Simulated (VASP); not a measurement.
Runs of VASP 6.6.1 on ZrNb2C3. The structure is that of space group P6/mmm (No. 191), or close to it. The cells are those of the table. The cell was generated, and may not be a known phase.

```csv
task,spin,cell,k mesh,cutoff (eV),gap on the mesh (eV),pressure (GPa)
single point,off,"a = 5.626, b = 5.626, c = 3.088 Å, angles 90.0, 90.0, 120.0°, 6 atoms",6 × 6 × 6,520,none,(a)
single point,off,"a = 5.538, b = 5.538, c = 2.969 Å, angles 90.0, 90.0, 120.0°, 6 atoms",6 × 6 × 6,520,none,-0.5
single point,collinear,"a = 5.538, b = 5.538, c = 2.969 Å, angles 90.0, 90.0, 120.0°, 6 atoms",6 × 6 × 6,520,none,-0.5
single point,off,"a = 5.528, b = 5.528, c = 2.969 Å, angles 90.0, 90.0, 120.0°, 6 atoms",12 × 12 × 12,520,none,-0.3
relaxation of cell and atoms,off,"relaxed from a = 5.626, b = 5.626, c = 3.088 Å, angles 90.0, 90.0, 120.0°, 6 atoms",6 × 6 × 6,600,none,0.0
```

Alike in all rows: level PBE; potentials or basis VASP PAW PBE potentials, release 64 (Zr_sv, Nb_sv, C); smearing gaussian 0.1 eV.

Task: Fill in the values left out.

Result: (a) -14.6.

Caveats: the stress differs along the axes, from -22 to -11 GPa (at least some runs).

A k mesh can miss the band edges, and the runs leave out spin-orbit coupling on Nb, Zr.

A gap of «none» marks levels without a gap at the run's occupations.

Wall times with 6 atoms in the input: PBE single point (4 runs), 43 s to 3.2 min each; PBE cell relaxation, 2.8 min. They ran on one MPI rank of Intel Xeon 6975P-C (Granite Rapids). Launch command: `mpirun -np 1 vasp_std > vasp.out`. This isn't a like-for-like benchmark. The hosts were shared, so the times are rough.
